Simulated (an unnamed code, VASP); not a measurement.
## Two plane-wave programs on Co

File INCAR:

```
SYSTEM = Co
PREC = Accurate
ENCUT = 600
EDIFF = 1E-6
ISMEAR = -1
SIGMA = 0.05
LREAL = .False.
LASPH = .True.
NELM = 150
ALGO = Normal
ISIF = 3
LWAVE = .False.
LCHARG = .False.
ISPIN = 2
MAGMOM = 1.7 1.7
LORBIT = 11
LMAXMIX = 4
GGA = PE
IBRION = 2
NSW = 80
EDIFFG = -0.01
```

Contents of KPOINTS:

```
Automatic mesh
0
Gamma
  11 11 11
  0 0 0
```

The input POSCAR:

```
Co
1.0
    0.0000000000      2.4634331982      2.4634331982
    2.4634331982      0.0000000000      2.4634331982
    2.4634331982      2.4634331982      0.0000000000
Co
2
Direct
    0.1250000000      0.1250000000      0.1250000000
    0.8750000000      0.8750000000      0.8750000000
```

Input for the unnamed code:

```yaml
crystal:
  lattice:
    - [0.0, 2.4634331982, 2.4634331982]
    - [2.4634331982, 0.0, 2.4634331982]
    - [2.4634331982, 2.4634331982, 0.0]
  atoms:
    - { symbol: Co, position: [0.125, 0.125, 0.125], spin: 1.7 }
    - { symbol: Co, position: [0.875, 0.875, 0.875], spin: 1.7 }
hamiltonian:
  xc: pbe
  pseudopotentials:
    kind: paw
    paw:
      Co: "pseudopotentials/Co.paw"
basis:
  ecutwfc: 420
  fft_grid_basis: typed
kpoints:
  mp_grid: { grid: [11, 11, 11], shift: [0, 0, 0] }
magnetization:
  spin_polarized: true
scf:
  occupations: { method: fermi_dirac, width: 0.05 }
relax:
  max_steps: 60
  f_tol: 0.01
  cell: {}
output:
  write_density: true
  write_potential: true
  elf: true
  volumetric_format: npy
```

Alike in both runs: task relaxation of cell and atoms; functional PBE; k mesh 11 × 11 × 11; occupations fermi-dirac, width 0.05 eV; collinear spin.

|  | VASP | unnamed code |
| --- | --- | --- |
| version | VASP 6.6.1 | unnamed code |
| potentials or method | VASP PAW PBE potentials, release 64 (Co) | plane waves (420 eV) with PAW, scalar-relativistic |
| plane-wave cutoff (eV) | 600 | 420 |
| valence electrons in the cell | 18 | 34 |

|  | VASP | unnamed code | unnamed code less VASP |
| --- | --- | --- | --- |
| net moment per atom (μB) | 1.71 | 1.72 | +0.013 |
| size of the moment on the site where the two differ most (μB) | 1.70 | 1.74 | +0.035 |
| relaxed volume (Å³/atom) | 16.27 | 16.37 | +0.100 |
| relaxed length of the cell vector where the two differ most in proportion (Å) | 3.583 | 3.591 | +0.0073 |

Site moments also hang on the region over which each program counts them. VASP's potentials hold 18 valence electrons a cell and the unnamed code's 34, so a difference there can come from the potentials and not from the codes.

Run times:

- unnamed code: 63 s of wall time on 1 thread of an Intel Xeon Platinum 8259CL (Skylake/Cascade Lake), started by `dft run input.yaml --threads 1 --pin off --max-ram 3584MiB --backend cpu --events-out ev --progress --plain --runs-dir out`.

Each time is that of a single run on a host shared with other jobs, which can slow it. The unnamed code's time covers its whole relaxation, of 7 steps. The unnamed code was a development build. These times show the scale of the cost.
